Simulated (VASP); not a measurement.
Set up this calculation in VASP 6.6.1, as the native input.

- Task: relaxation of cell and atoms
- Functional: PBE
- Potentials or basis: VASP PAW PBE potentials, release 64 (Cd, Sn_d, O)
- Cutoff: 600 eV
- k mesh: 12 × 12 × 6
- Occupations: gaussian, width 0.1 eV
- Spin: no spin polarisation
- Dipole correction: no
- Further INCAR settings: ALGO = Normal; EDIFF = 1e-06; IBRION = 2; EDIFFG = -0.01; NSW = 100; ISIF = 3

The structure of Cd2SnO3 lies in POSCAR:

```
Cd2SnO3
1.0
    3.7834353372      0.0000000000      0.0000000000
   -1.8917176686      3.2765511155      0.0000000000
    0.0000000000      0.0000000000      8.0227117227
Cd Sn O
2 1 3
Direct
    0.6666666667      0.3333333333      0.3256340544
    0.6666666667      0.3333333333      0.6743659456
    0.0000000000      0.0000000000      0.0000000000
    0.0000000000      0.0000000000      0.5000000000
    0.3333333333      0.6666666667      0.0000000000
    0.3333333333      0.6666666667      0.5000000000
```

The cell was generated, and may not be a known phase.

One way to write it, as run:

INCAR

```
SYSTEM = Cd2SnO3
PREC = Accurate
ENCUT = 600
EDIFF = 1E-6
ISMEAR = 0
SIGMA = 0.1
LREAL = .FALSE.
LASPH = .TRUE.
NELM = 60
ALGO = Normal
ISIF = 3
LWAVE = .FALSE.
LCHARG = .FALSE.
GGA = PE
IBRION = 2
NSW = 100
EDIFFG = -0.01
```

KPOINTS

```
Automatic mesh
0
G
  12 12 6
  0 0 0
```

Potentials or basis: VASP PAW PBE potentials, release 64 (Cd, Sn_d, O).

Run with:

```sh
$ cat potpaw_PBE.64/Cd/POTCAR potpaw_PBE.64/Sn_d/POTCAR potpaw_PBE.64/O/POTCAR > POTCAR
$ mpirun -np 1 vasp_std > vasp.out
```

It gave:

* Relaxed volume: 16.71 Å³/atom
* Relaxed cell: a = 3.791 Å, b = 3.791 Å, c = 8.055 Å, α = 90.00°, β = 90.00°, γ = 120.00°
* Space group after relaxing (to 0.1 Å): P-6m2 (No. 187)
* Energy gained by relaxing: 0.2 meV/atom
* Ionic steps: 6
* Pressure after relaxing: 0.0 GPa
* Largest force after relaxing: 0.003 eV/Å
* Band gap on the k mesh: zero (bands 28 and 29 overlap by 1.09 eV)

Caveat: spin-orbit coupling is left out, which moves the levels of the heavy elements.

Wall time 13 min on 1 thread of AMD EPYC 7R13 Processor (Zen 3) (shared host), peak memory 0.41 GiB.
